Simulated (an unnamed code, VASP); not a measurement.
## Two plane-wave programs on In3GaSb2N2

```xyz
8
Lattice="4.6032 0.0000 0.0000 -2.3016 3.9865 0.0000 0.0000 0.0000 10.6564" Properties=species:S:1:pos:R:3 pbc="T T T"
In    0.0000    2.6577    0.0000
In    2.3016    1.3288    0.0000
In    0.0000    0.0000    0.0000
Ga    0.0000    0.0000    5.3282
Sb    0.0000    0.0000    2.5617
Sb    0.0000    0.0000    8.0947
N     0.0000    2.6577    5.3282
N     2.3016    1.3288    5.3282
```

Alike in both runs: task relaxation of cell and atoms; functional PBE; k mesh 3 × 3 × 1; occupations gaussian, width 0.15 eV; no spin polarisation.

```csv
,VASP,unnamed code
version,VASP 6.6.1,unnamed code
potentials or method,"VASP PAW PBE potentials, release 64 (In_d, Ga_d, Sb, N), cutoff 600 eV","scalar-relativistic, plane waves, PAW"
valence electrons in the cell,72,92
```

The unnamed code gave:

| Quantity | Value |
| --- | --- |
| relaxed volume (Å³/atom) | 29.64 |
| relaxed cell length with the largest relative difference (Å) | 4.984 |

Q: What did VASP give for the same quantities?

A: Relaxed volume (Å³/atom): 30.19; relaxed cell length with the largest relative difference (Å): 5.040.

VASP's potentials hold 72 valence electrons a cell and the unnamed code's 92, so a difference there can come from the potentials and not from the codes.

The k mesh is coarse, so the values compare programs but aren't converged. Spin-orbit coupling is off throughout. Noted on VASP's run: the volume moved by over 15 %.

How long it took:

|  | VASP | unnamed code |
| --- | --- | --- |
| wall time | not given | 9.2 s |
| run on | 1 core | 1 thread |
| processor | Intel Xeon Platinum 8488C (Sapphire Rapids) | Intel Xeon 6975P-C (Granite Rapids) |
| launch command | `mpirun -np 1 vasp_std > vasp.out` | `dft run input.yaml --threads 1 --pin off --max-ram 2560MiB --backend cpu --events-out ev --progress --plain --runs-dir out` |

Each run was timed once on a host shared with other jobs, which can slow it. The unnamed code's time covers its whole relaxation, of 5 steps. The unnamed code was a development build. These times show the scale of the cost.
